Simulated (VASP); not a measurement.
# ZnS (I-4m2) in VASP: further runs, part 3 of 3

VASP 6.6.1.

## (5) Electric field gradients, PBEsol (equal xx and yy strain of +1 %)

Contents of INCAR:

```
SYSTEM = ZnS
PREC = Accurate ; ENCUT = 400
EDIFF = 1E-8 ; ISMEAR = -1
SIGMA = 0.01 ; LREAL = .FALSE.
LASPH = .TRUE. ; NELM = 120
ALGO = Normal ; ISIF = 2
LWAVE = .FALSE. ; LCHARG = .FALSE.
GGA = PS ; LEFG = .TRUE.
NBANDS = 16 ; GGA_COMPAT = .FALSE.
```

Contents of KPOINTS:

```
regular mesh
0
G
  8 8 8
  0 0 0
```

Contents of POSCAR:

```
ZnS
1.0
    0.0000000000      2.7316965000      2.7046500000
    2.7316965000      0.0000000000      2.7046500000
    2.7316965000      2.7316965000      0.0000000000
Zn S
1 1
Direct
    0.0000000000      0.0000000000      0.0000000000
    0.7500000000      0.7500000000      0.7500000000
```

Potentials or basis: VASP PAW PBE potentials, release 64 (Zn, S).

Started as:

```
$ cat potpaw_PBE.64/Zn/POTCAR potpaw_PBE.64/S/POTCAR > POTCAR
$ mpirun -np 1 vasp_std > vasp.out
```

OUTCAR:

```text
SYSTEM = ZnS
   PREC = Accurate
   ENCUT = 400
   EDIFF = 1E-8
   ISMEAR = -1
   LREAL = .FALSE.
   LASPH = .TRUE.
   NELM = 120
   ISIF = 2
   GGA = PS

 ion  position               nearest neighbor table
   1  0.000  0.000  0.000-   2 2.36   2 2.36   2 2.36   2 2.36
   2  0.750  0.750  0.750-   1 2.36   1 2.36   1 2.36   1 2.36

  LATTYP: Found a body centered tetragonal cell.
 ALAT       =     3.8632022386
 C/A-ratio  =     1.4002114479

  Lattice vectors:

 A1 = (   0.0000000000,  -2.7316965000,  -2.7046500000)
 A2 = (   0.0000000000,   2.7316965000,  -2.7046500000)
 A3 = (   2.7316965000,   0.0000000000,   2.7046500000)

Analysis of symmetry for initial positions (statically):
=====================================================================
 Subroutine PRICEL returns:
 Original cell was already a primitive cell.

 Routine SETGRP: Setting up the symmetry group for a
 body centered tetragonal supercell.

 Subroutine GETGRP returns: Found  8 space group operations
 (whereof  8 operations were pure point group operations)
 out of a pool of 16 trial point group operations.

The static configuration has the point symmetry D_2d.

Analysis of symmetry for dynamics (positions and initial velocities):
=====================================================================
 Subroutine PRICEL returns:
 Original cell was already a primitive cell.

 Routine SETGRP: Setting up the symmetry group for a
 body centered tetragonal supercell.

 Subroutine GETGRP returns: Found  8 space group operations
 (whereof  8 operations were pure point group operations)
 out of a pool of 16 trial point group operations.

[... 160 lines left out ...]
      4      -4.4709      2.00000
      5      -4.0028      2.00000
      6      -4.0001      2.00000
[... 433 lines left out ...]
      3      -4.3479      2.00000
      4      -4.2898      2.00000
      5      -4.0010      2.00000
      6      -3.9707      2.00000
[... 8 lines left out ...]
     15      14.3989      0.00000
     16      14.6210      0.00000

 [... further k-points ...]

------------------------ aborting loop because EDIFF is reached ----------------------------------------

  FORCE on cell =-STRESS in cart. coord.  units (eV):
  Direction    XX          YY          ZZ          XY          YZ          ZX
  --------------------------------------------------------------------------------------
  -------------------------------------------------------------------------------------
  Total       -0.9360384     -0.9360384     -0.8290961      0.0000000      0.0000000      0.0000000
  in kB      -37.1533763    -37.1533763    -32.9086067      0.0000000      0.0000000      0.0000000
  external PRESSURE =     -35.7384531 kB  Pullay stress =       0.0000000 kB

 VOLUME and BASIS-vectors are now :
 -----------------------------------------------------------------------------
  energy-cutoff  :      400.00
  volume of cell :       40.37
      direct lattice vectors                 reciprocal lattice vectors
     0.000000000  2.731696500  2.704650000    -0.183036439  0.183036439  0.184866803
     2.731696500  0.000000000  2.704650000     0.183036439 -0.183036439  0.184866803
     2.731696500  2.731696500  0.000000000     0.183036439  0.183036439 -0.184866803

 POSITION                                       TOTAL-FORCE (eV/Angst)
 -----------------------------------------------------------------------------------
      0.00000      0.00000      0.00000         0.000000      0.000000      0.000000
      4.09754      4.09754      4.05697        -0.000000     -0.000000     -0.000000
 -----------------------------------------------------------------------------------
    total drift:                               -0.000000     -0.000000      0.000000

  FREE ENERGIE OF THE ION-ELECTRON SYSTEM (eV)
  ---------------------------------------------------
  free  energy   TOTEN  =        -7.5668530583 eV

  energy  without entropy=       -7.5668530583  energy(sigma->0) =       -7.56685306

 Electric field gradients (V/A^2)
---------------------------------------------------------------------
 ion       V_xx      V_yy      V_zz      V_xy      V_xz      V_yz
---------------------------------------------------------------------
   1      -0.862    -0.862     1.723    -0.004    -0.005    -0.005
   2       0.990     0.990    -1.981     0.000     0.000     0.000
---------------------------------------------------------------------

 Electric field gradients after diagonalization (V/A^2)
 (convention: |V_zz| > |V_xx| > |V_yy|)
----------------------------------------------------------------------
 ion       V_xx      V_yy      V_zz     asymmetry (V_yy - V_xx)/ V_zz
----------------------------------------------------------------------
   1      -0.865    -0.858     1.723       0.004
   2       0.991     0.990    -1.981       0.000
----------------------------------------------------------------------

           NMR quadrupolar parameters

 Cq : quadrupolar parameter    Cq=e*Q*V_zz/h
 eta: asymmetry parameters     (V_yy - V_xx)/ V_zz
 Q  : nuclear electric quadrupole moment in mb (millibarn)
----------------------------------------------------------------------
 ion       Cq(MHz)       eta       Q (mb)
----------------------------------------------------------------------
   1       0.004       0.004       1.000
   2      -0.005       0.000       1.000
----------------------------------------------------------------------
```

OSZICAR:

```text
N       E                     dE             d eps       ncg     rms          rms(c)
DAV:   1     0.779923543620E+02    0.77992E+02   -0.76456E+03  1888   0.112E+03
DAV:   2    -0.310307173293E+01   -0.81095E+02   -0.76144E+02  2224   0.229E+02
DAV:   3    -0.792207920360E+01   -0.48190E+01   -0.48043E+01  2336   0.576E+01
DAV:   4    -0.796900034016E+01   -0.46921E-01   -0.46914E-01  2360   0.594E+00
DAV:   5    -0.796956612697E+01   -0.56579E-03   -0.56578E-03  2344   0.610E-01    0.636E+00
DAV:   6    -0.758948245439E+01    0.38008E+00   -0.77854E-01  2760   0.316E+01    0.504E+00
DAV:   7    -0.757027228905E+01    0.19210E-01   -0.21922E-01  2280   0.455E+00    0.244E+00
DAV:   8    -0.756692287589E+01    0.33494E-02   -0.47273E-03  2656   0.839E-01    0.567E-01
DAV:   9    -0.756677073381E+01    0.15214E-03   -0.92835E-04  2328   0.259E-01    0.956E-02
DAV:  10    -0.756686051703E+01   -0.89783E-04   -0.15024E-04  2352   0.922E-02    0.260E-02
DAV:  11    -0.756685279671E+01    0.77203E-05   -0.26511E-05  2320   0.459E-02    0.660E-03
DAV:  12    -0.756685308165E+01   -0.28494E-06   -0.23609E-06  2392   0.202E-02    0.394E-03
DAV:  13    -0.756685304751E+01    0.34146E-07   -0.29352E-07  2408   0.456E-03    0.842E-04
DAV:  14    -0.756685306093E+01   -0.13417E-07   -0.24432E-08  2360   0.339E-03    0.105E-03
DAV:  15    -0.756685305827E+01    0.26575E-08   -0.13100E-08  1920   0.175E-03
   1 F= -.75668531E+01 E0= -.75668531E+01  d E =-.969469E-15
```

Run time: 78 s. Hardware: 1 thread of Intel Xeon 8259CL, shared host; peak memory 0.14 GiB.

What came out:

* Free energy: -7.5669 eV
* Pressure: -3.6 GPa
* Band gap on the k mesh: 1.86 eV
* Largest electric field gradient by atom: Zn +1.7; S -2.0 V/Å²

Stress tensor (GPa, compression positive):
```
-3.72  0.00  0.00
 0.00 -3.72  0.00
 0.00  0.00 -3.29
```

Electric field gradients, principal values (V/Å²):
| atom | least | middle | greatest (by size) |
| --- | --- | --- | --- |
| 1 Zn | -0.858 | -0.865 | 1.723 |
| 2 S | 0.990 | 0.991 | -1.981 |

Caveat: the cell differs from its parent crystal (equal xx and yy strain of +1 %); the cell stands under tension; without QUAD_EFG the Cq values of the log hold for a quadrupole moment of 1 mb, not for the nuclei; the PAW data sets were made with another functional, which shifts forces and pressure a little.

## (6) Electric field gradients, PBEsol (equal xx and yy strain of +2 %)

Contents of INCAR:

```
SYSTEM = ZnS
PREC = Accurate
ENCUT = 400
EDIFF = 1E-8
ISMEAR = -1
SIGMA = 0.01
LREAL = .FALSE.
LASPH = .TRUE.
NELM = 120
ALGO = Normal
ISIF = 2
LWAVE = .FALSE.
LCHARG = .FALSE.
GGA = PS
LEFG = .TRUE.
NBANDS = 16
GGA_COMPAT = .FALSE.
```

KPOINTS is that of step 5.

Contents of POSCAR:

```
ZnS
1.0
    0.0000000000      2.7587430000      2.7046500000
    2.7587430000      0.0000000000      2.7046500000
    2.7587430000      2.7587430000      0.0000000000
Zn S
1 1
Direct
    0.0000000000      0.0000000000      0.0000000000
    0.7500000000      0.7500000000      0.7500000000
```

Potentials or basis: VASP PAW PBE potentials, release 64 (Zn, S).

Started as:

```
$ cat potpaw_PBE.64/Zn/POTCAR potpaw_PBE.64/S/POTCAR > POTCAR
$ mpirun -np 1 vasp_std > vasp.out
```

OUTCAR:

```text
SYSTEM = ZnS
   PREC = Accurate
   ENCUT = 400
   EDIFF = 1E-8
   ISMEAR = -1
   LREAL = .FALSE.
   LASPH = .TRUE.
   NELM = 120
   ISIF = 2
   GGA = PS

 ion  position               nearest neighbor table
   1  0.000  0.000  0.000-   2 2.37   2 2.37   2 2.37   2 2.37
   2  0.750  0.750  0.750-   1 2.37   1 2.37   1 2.37   1 2.37

  LATTYP: Found a body centered tetragonal cell.
 ALAT       =     3.9014517657
 C/A-ratio  =     1.3864838847

  Lattice vectors:

 A1 = (   0.0000000000,  -2.7587430000,  -2.7046500000)
 A2 = (   0.0000000000,   2.7587430000,  -2.7046500000)
 A3 = (   2.7587430000,   0.0000000000,   2.7046500000)

Analysis of symmetry for initial positions (statically):
=====================================================================
 Subroutine PRICEL returns:
 Original cell was already a primitive cell.

 Routine SETGRP: Setting up the symmetry group for a
 body centered tetragonal supercell.

 Subroutine GETGRP returns: Found  8 space group operations
 (whereof  8 operations were pure point group operations)
 out of a pool of 16 trial point group operations.

The static configuration has the point symmetry D_2d.

Analysis of symmetry for dynamics (positions and initial velocities):
=====================================================================
 Subroutine PRICEL returns:
 Original cell was already a primitive cell.

 Routine SETGRP: Setting up the symmetry group for a
 body centered tetragonal supercell.

 Subroutine GETGRP returns: Found  8 space group operations
 (whereof  8 operations were pure point group operations)
 out of a pool of 16 trial point group operations.

[... 160 lines left out ...]
      4      -4.5710      2.00000
      5      -4.1303      2.00000
      6      -4.1254      2.00000
[... 433 lines left out ...]
      3      -4.4556      2.00000
      4      -4.3918      2.00000
      5      -4.1278      2.00000
      6      -4.0986      2.00000
[... 8 lines left out ...]
     15      14.1357      0.00000
     16      14.4129      0.00000

 [... further k-points ...]

------------------------ aborting loop because EDIFF is reached ----------------------------------------

  FORCE on cell =-STRESS in cart. coord.  units (eV):
  Direction    XX          YY          ZZ          XY          YZ          ZX
  --------------------------------------------------------------------------------------
  -------------------------------------------------------------------------------------
  Total       -1.2977996     -1.2977996     -1.0808343      0.0000000      0.0000000      0.0000000
  in kB      -50.5073594    -50.5073594    -42.0635730      0.0000000      0.0000000      0.0000000
  external PRESSURE =     -47.6927639 kB  Pullay stress =       0.0000000 kB

 VOLUME and BASIS-vectors are now :
 -----------------------------------------------------------------------------
  energy-cutoff  :      400.00
  volume of cell :       41.17
      direct lattice vectors                 reciprocal lattice vectors
     0.000000000  2.758743000  2.704650000    -0.181241964  0.181241964  0.184866803
     2.758743000  0.000000000  2.704650000     0.181241964 -0.181241964  0.184866803
     2.758743000  2.758743000  0.000000000     0.181241964  0.181241964 -0.184866803

 POSITION                                       TOTAL-FORCE (eV/Angst)
 -----------------------------------------------------------------------------------
      0.00000      0.00000      0.00000         0.000000      0.000000      0.000000
      4.13811      4.13811      4.05697        -0.000000     -0.000000      0.000000
 -----------------------------------------------------------------------------------
    total drift:                               -0.000000     -0.000000      0.000000

  FREE ENERGIE OF THE ION-ELECTRON SYSTEM (eV)
  ---------------------------------------------------
  free  energy   TOTEN  =        -7.5461655493 eV

  energy  without entropy=       -7.5461655493  energy(sigma->0) =       -7.54616555

 Electric field gradients (V/A^2)
---------------------------------------------------------------------
 ion       V_xx      V_yy      V_zz      V_xy      V_xz      V_yz
---------------------------------------------------------------------
   1      -1.684    -1.684     3.367    -0.004    -0.006    -0.006
   2       1.944     1.944    -3.887     0.000     0.000     0.000
---------------------------------------------------------------------

 Electric field gradients after diagonalization (V/A^2)
 (convention: |V_zz| > |V_xx| > |V_yy|)
----------------------------------------------------------------------
 ion       V_xx      V_yy      V_zz     asymmetry (V_yy - V_xx)/ V_zz
----------------------------------------------------------------------
   1      -1.687    -1.680     3.367       0.002
   2       1.944     1.943    -3.887       0.000
----------------------------------------------------------------------

           NMR quadrupolar parameters

 Cq : quadrupolar parameter    Cq=e*Q*V_zz/h
 eta: asymmetry parameters     (V_yy - V_xx)/ V_zz
 Q  : nuclear electric quadrupole moment in mb (millibarn)
----------------------------------------------------------------------
 ion       Cq(MHz)       eta       Q (mb)
----------------------------------------------------------------------
   1       0.008       0.002       1.000
   2      -0.009       0.000       1.000
----------------------------------------------------------------------
```

OSZICAR:

```text
N       E                     dE             d eps       ncg     rms          rms(c)
DAV:   1     0.780674047765E+02    0.78067E+02   -0.76431E+03  1904   0.109E+03
DAV:   2    -0.310811341897E+01   -0.81176E+02   -0.75506E+02  2200   0.225E+02
DAV:   3    -0.790140396616E+01   -0.47933E+01   -0.47772E+01  2336   0.575E+01
DAV:   4    -0.794773838364E+01   -0.46334E-01   -0.46327E-01  2472   0.582E+00
DAV:   5    -0.794830528558E+01   -0.56690E-03   -0.56689E-03  2344   0.609E-01    0.613E+00
DAV:   6    -0.756842846620E+01    0.37988E+00   -0.77796E-01  2800   0.313E+01    0.488E+00
DAV:   7    -0.754959140521E+01    0.18837E-01   -0.21121E-01  2224   0.443E+00    0.237E+00
DAV:   8    -0.754621921818E+01    0.33722E-02   -0.45542E-03  2688   0.801E-01    0.545E-01
DAV:   9    -0.754607978277E+01    0.13944E-03   -0.91246E-04  2312   0.257E-01    0.979E-02
DAV:  10    -0.754617069619E+01   -0.90913E-04   -0.14209E-04  2392   0.904E-02    0.244E-02
DAV:  11    -0.754616524742E+01    0.54488E-05   -0.21598E-05  2288   0.434E-02    0.652E-03
DAV:  12    -0.754616558479E+01   -0.33737E-06   -0.22564E-06  2424   0.201E-02    0.344E-03
DAV:  13    -0.754616553458E+01    0.50208E-07   -0.35478E-07  2416   0.564E-03    0.763E-04
DAV:  14    -0.754616554579E+01   -0.11215E-07   -0.36799E-08  2464   0.245E-03    0.665E-04
DAV:  15    -0.754616554928E+01   -0.34836E-08   -0.67335E-09  1736   0.136E-03
   1 F= -.75461655E+01 E0= -.75461655E+01  d E =-.164998E-10
```

Run time: 74 s. Hardware: 1 thread of Intel Xeon 8259CL, shared host; peak memory 0.14 GiB.

What came out:

```
Free energy                             : -7.5462 eV
Pressure                                : -4.8 GPa
Band gap on the k mesh                  : 1.75 eV
Largest electric field gradient by atom : Zn +3.4; S -3.9 V/Å²
```

Electric field gradients, principal values (V/Å²):
| atom | least | middle | greatest (by size) |
| --- | --- | --- | --- |
| 1 Zn | -1.680 | -1.687 | 3.367 |
| 2 S | 1.943 | 1.944 | -3.887 |

Caveat: the cell differs from its parent crystal (equal xx and yy strain of +2 %); the cell stands under tension; without QUAD_EFG the Cq values of the log hold for a quadrupole moment of 1 mb, not for the nuclei; the PAW data sets were made with another functional, which shifts forces and pressure a little.

## (7) Summary

| cell | gap on the mesh (eV) | pressure (GPa) |
| --- | --- | --- |
| a = 3.768, b = 3.768, c = 3.825 Å, angles 59.5, 59.5, 61.0°, 2 atoms | 2.02 | 0.0 |
| a = 3.806, b = 3.806, c = 3.787 Å, angles 60.2, 60.2, 59.7°, 2 atoms | 2.04 | -0.8 |
| a = 3.844, b = 3.844, c = 3.863 Å, angles 59.8, 59.8, 60.3°, 2 atoms | 1.86 | -3.6 |
| a = 3.863, b = 3.863, c = 3.901 Å, angles 59.7, 59.7, 60.7°, 2 atoms | 1.75 | -4.8 |

Alike in all rows: task electric field gradients; level PBEsol; potentials or basis VASP PAW PBE potentials, release 64 (Zn, S); no spin polarisation; k mesh 8 × 8 × 8; cutoff (eV) 400; smearing fermi-dirac 0.01 eV.

Caveats: the PAW data sets were made with another functional, which shifts forces and pressure a little; the cell stands under tension (at least some runs).

Absolute energies hang on the potentials; compare differences alone.
